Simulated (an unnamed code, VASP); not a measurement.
**SnO: VASP beside the unnamed code**

Contents of INCAR:

```
ALGO = Normal
EDIFF = 1E-6
ENCUT = 1340
GGA = PE
GGA_COMPAT = False
ISIF = 2
ISMEAR = -1
LASPH = True
LCHARG = False
LREAL = False
LWAVE = False
NBANDS = 28
NELM = 120
PREC = Accurate
SIGMA = 0.02
```

Contents of KPOINTS:

```
k-points
0
Gamma
  6 6 6
```

The input POSCAR:

```
SnO
1.0
    3.7926488446      0.0000000000      0.0000000000
    0.0000000000      3.7926488446      0.0000000000
    0.0000000000      0.0000000000      4.7582137846
Sn O
2 2
Direct
    0.5000000000      0.0000000000      0.2410340871
    0.0000000000      0.5000000000      0.7589659129
    0.0000000000      0.0000000000      0.0000000000
    0.5000000000      0.5000000000      0.0000000000
```

Input for the unnamed code:

```yaml
crystal:
  lattice:
    - [3.7926488446, 0.0, 0.0]
    - [0.0, 3.7926488446, 0.0]
    - [0.0, 0.0, 4.7582137846]
  atoms:
    - { symbol: Sn, position: [0.5, 0.0, 0.2410340871] }
    - { symbol: Sn, position: [0.0, 0.5, 0.7589659129] }
    - { symbol: O, position: [0.0, 0.0, 0.0] }
    - { symbol: O, position: [0.5, 0.5, 0.0] }
kpoints:
  mp_grid: { grid: [6, 6, 6] }
  band_path:
    path:
      - [0.0, 0.0, 0.0]
      - [0.0, 0.5, 0.0]
      - [0.5, 0.5, 0.0]
      - [0.0, 0.0, 0.5]
      - [0.0, 0.5, 0.5]
      - [0.5, 0.5, 0.5]
      - [0.05, 0.05, 0.0]
    npoints: 1
hamiltonian:
  xc: pbe
scf:
  occupations: { method: fermi_dirac, width: 0.02 }
  n_extra_bands: 5
output:
  forces: true
  stress: true
  eigenvalues: true
```

Alike in both runs: task single point; functional PBE; k mesh 6 × 6 × 6; occupations fermi-dirac, width 0.02 eV; no spin polarisation.

|  | VASP | unnamed code |
| --- | --- | --- |
| version | VASP 6.6.1 | unnamed code |
| potentials or method | VASP PAW PBE potentials, release 64 (Sn_d, O_h) | plane waves, PAW |
| plane-wave cutoff (eV) | 1340 | 420 |
| valence electrons in the cell | 40 | 40 |

VASP gave:

- pressure (GPa): 5.6
- traceless stress, the component that is largest in VASP (GPa): -0.59
- rms of the force components (eV/Å): 0.234

**Question.** What did the unnamed code give for the same quantities?

**Answer.** Pressure (GPa): 5.4; traceless stress, the component that is largest in VASP (GPa): -0.61; rms of the force components (eV/Å): 0.202.

Atom by atom the forces differ by 0.032 eV/Å (rms over components).

Time and hardware:

|  | VASP | unnamed code |
| --- | --- | --- |
| wall time | not given | 2 s |
| run on | 1 core | 2 threads |
| processor | Intel Xeon Platinum 8559C (Emerald Rapids) | Arm Neoverse V2 |
| launch command | `mpirun -np 1 vasp_std > vasp.out` | `dft run input.yaml --threads 2 --pin off --max-ram 2764MiB --backend cpu --events-out ev --progress --plain --runs-dir out` |

Each run was timed once on a host shared with other jobs, which can slow it. A run may also have computed things that aren't shown. The unnamed code was a development build.
